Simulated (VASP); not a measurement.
Here is a VASP 6.6.1 calculation.

The input INCAR:

```
SYSTEM = Zn2BF
PREC     = Accurate       ! precision mode
ENCUT    = 600            ! plane-wave cutoff, eV
EDIFF    = 1E-7           ! SCF threshold, eV
ISMEAR   = 0              ! smearing method
SIGMA    = 0.15           ! smearing width, eV
LREAL    = .FALSE.        ! projectors in reciprocal space
LASPH    = .TRUE.         ! aspherical terms in the spheres
NELM     = 120            ! most SCF steps
ALGO     = Normal         ! electronic algorithm
ISIF     = 3              ! what is computed and relaxed
LWAVE    = .FALSE.        ! write WAVECAR
LCHARG   = .FALSE.        ! write CHGCAR
GGA      = PE             ! functional
IBRION   = 2              ! ionic algorithm
NSW      = 36             ! ionic steps
EDIFFG   = -0.08          ! ionic threshold
GGA_COMPAT= .FALSE.      
NELMIN   = 4
```

Contents of KPOINTS:

```
Automatic mesh
0
G
  4 4 4
  0 0 0
```

The input POSCAR:

```
Zn2BF
1.0
    3.8971123200      0.0000000000      0.0000000000
   -1.9485561600      3.3749982700      0.0000000000
    0.0000000000      0.0000000000      3.6437042100
Zn B F
2 1 1
Direct
    0.3333333300      0.6666666700      0.0000000000
    0.6666666700      0.3333333300      0.0000000000
    0.0000000000      0.0000000000      0.5000000000
    0.0000000000      0.0000000000      0.0000000000
```

Potentials or basis: VASP PAW PBE potentials, release 64 (Zn, B, F).

The run is started by

```sh
$ cat potpaw_PBE.64/Zn/POTCAR potpaw_PBE.64/B/POTCAR potpaw_PBE.64/F/POTCAR > POTCAR
$ mpirun -np 1 vasp_std > vasp.out
```

(1) Predict the relaxed cell.

(2) Predict the space group after relaxing (to 0.1 Å).

Results:

(1) a = 4.757 Å, b = 4.757 Å, c = 3.488 Å, α = 90.00°, β = 90.00°, γ = 120.00°.

(2) P6/mmm (No. 191).

Caveat: the k points lie up to 0.45 Å⁻¹ apart in the final cell, too coarse for converged energies and pressures of a metal.

Run time: the PBE cell relaxation behind this (4 atoms in its input) took 3 min (wall time) on one MPI rank of Intel Xeon 8481C. The host was shared with other jobs, which can slow a run.
